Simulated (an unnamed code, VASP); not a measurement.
# Li7Bi in VASP and in the unnamed code

File INCAR:

```
SYSTEM = Li7Bi
PREC = Accurate ; ENCUT = 600
EDIFF = 1E-7 ; ISMEAR = 0
SIGMA = 0.1 ; LREAL = .FALSE.
LASPH = .TRUE. ; NELM = 60
ALGO = Normal ; ISIF = 3
LWAVE = .FALSE. ; LCHARG = .FALSE.
GGA = PE ; IBRION = 2
NSW = 90 ; EDIFFG = -0.04
```

KPOINTS

```
regular mesh
0
G
  4 4 4
  0 0 0
```

The input POSCAR:

```
Li7Bi
1.0
    0.0000000000      3.7236449700      3.7236449700
    3.7236449700      0.0000000000      3.7236449700
    3.7236449700      3.7236449700      0.0000000000
Li Bi
7 1
Direct
    0.5000000000      0.0000000000      0.0000000000
    0.0000000000      0.5000000000      0.5000000000
    0.0000000000      0.5000000000      0.0000000000
    0.5000000000      0.0000000000      0.5000000000
    0.0000000000      0.0000000000      0.5000000000
    0.5000000000      0.5000000000      0.0000000000
    0.5000000000      0.5000000000      0.5000000000
    0.0000000000      0.0000000000      0.0000000000
```

Input for the unnamed code:

```yaml
crystal:
  lattice:
    - [0.0, 3.72364497, 3.72364497]
    - [3.72364497, 0.0, 3.72364497]
    - [3.72364497, 3.72364497, 0.0]
  atoms:
    - { symbol: Li, position: [0.5, 0.0, 0.0] }
    - { symbol: Li, position: [0.0, 0.5, 0.5] }
    - { symbol: Li, position: [0.0, 0.5, 0.0] }
    - { symbol: Li, position: [0.5, 0.0, 0.5] }
    - { symbol: Li, position: [0.0, 0.0, 0.5] }
    - { symbol: Li, position: [0.5, 0.5, 0.0] }
    - { symbol: Li, position: [0.5, 0.5, 0.5] }
    - { symbol: Bi, position: [0.0, 0.0, 0.0] }
basis:
  ecutwfc: 420
kpoints:
  mp_grid: { grid: [4, 4, 4] }
hamiltonian:
  xc: pbe
scf:
  occupations: { method: gaussian, width: 0.1 }
  lower_state_search: "off"
output:
  forces: true
  stress: true
  eigenvalues: true
relax:
  adjacent_minimum: "off"
  f_tol: 0.04
  max_steps: 70
  cell: { stress_tol: 0.4 }
```

Change from the starting cell: species swapped into the MgPt7 type (Fm-3m, No. 225).

Alike in both runs: task relaxation of cell and atoms; functional PBE; k mesh 4 × 4 × 4; occupations gaussian, width 0.1 eV; no spin polarisation.

|  | VASP | unnamed code |
| --- | --- | --- |
| version | VASP 6.6.1 | unnamed code |
| potentials or method | VASP PAW PBE potentials, release 64 (Li_sv, Bi_d) | scalar-relativistic, plane waves, PAW |
| plane-wave cutoff (eV) | 600 | 420 |
| valence electrons in the cell | 36 | 36 |

```csv
,VASP,unnamed code,unnamed code less VASP
"gap on the k mesh at the Fermi level, each at its own relaxed structure (eV)",none,none,-
relaxed volume (Å³/atom),19.25,20.02,+0.778
relaxed length of the cell vector where the two differ most in proportion (Å),6.016,6.096,+0.0800
```

A gap of «none» marks a metal or a gap that the smearing closes.

The k mesh is coarse, so the values compare programs but aren't converged. Spin-orbit coupling is off throughout. Noted on VASP's run: the cutoff is under 1.25 times that of the potentials, so the pressure is a little rough; the volume moved by over 15 %.

How long it took:

|  | VASP | unnamed code |
| --- | --- | --- |
| wall time | not given | 15 s |
| run on | 1 core | 1 thread |
| processor | Intel Xeon 8259CL | Arm Neoverse V2 |
| launch command | `mpirun -np 1 vasp_std > vasp.out` | `dft run input.yaml --threads 1 --pin off --max-ram 2048MiB --backend cpu --events-out ev --progress --plain --runs-dir out` |

Each run was timed once on a shared host, so it is rough. The unnamed code's time covers its whole relaxation, of 8 steps. The unnamed code was a development build. These times show the scale of the cost.
